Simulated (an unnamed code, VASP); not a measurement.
**MgMo in VASP and in the unnamed code**

```xyz
2
Lattice="1.4079 -0.8128 4.8762 0.0000 1.6256 4.8762 -1.4079 -0.8128 4.8762" Properties=species:S:1:pos:R:3 pbc="T T T"
Mg    0.0000    0.0000    0.0000
Mo    0.0000    0.0000    7.3143
```

Alike in both runs: task electric field gradients; functional PBEsol; k mesh 13 × 13 × 13; occupations fermi-dirac, width 0.03 eV; no spin polarisation.

|  | VASP | unnamed code |
| --- | --- | --- |
| version | VASP 6.6.1 | unnamed code |
| potentials or method | VASP PAW PBE potentials, release 64 (Mg, Mo_sv) | PAW with the unnamed code's default frozen-core files, scalar-relativistic |
| plane-wave cutoff (eV) | 520 | 420 |
| valence electrons in the cell | 16 | 24 |

```tsv
	VASP	unnamed code	unnamed code less VASP
pressure (GPa)	0.2	0.0	-0.24
traceless stress, the component that is largest in VASP (GPa)	-0.08	0.01	+0.090
size of Vzz on the site where it differs most (V/Å²)	12.9	17.3	+4.39
```

VASP's potentials were made for PBE, not for PBEsol. VASP's potentials hold 16 valence electrons a cell and the unnamed code's 24, so a difference there can come from the potentials and not from the codes.

Run times:

|  | VASP | unnamed code |
| --- | --- | --- |
| wall time | not given | 55 s |
| run on | 1 core | 1 thread |
| processor | Intel Xeon Platinum 8259CL (Skylake/Cascade Lake) | Intel Xeon at 2.5 GHz (Skylake/Cascade Lake) |
| launch command | `mpirun -np 1 vasp_std > vasp.out` | `dft run input.yaml --threads 1 --pin off --max-ram 2048MiB --backend cpu --events-out ev --progress --plain --runs-dir out` |

Each time is that of a single run on a shared host, so it is rough. A time includes anything else that the run computed. The unnamed code was a development build. These times show the scale of the cost.
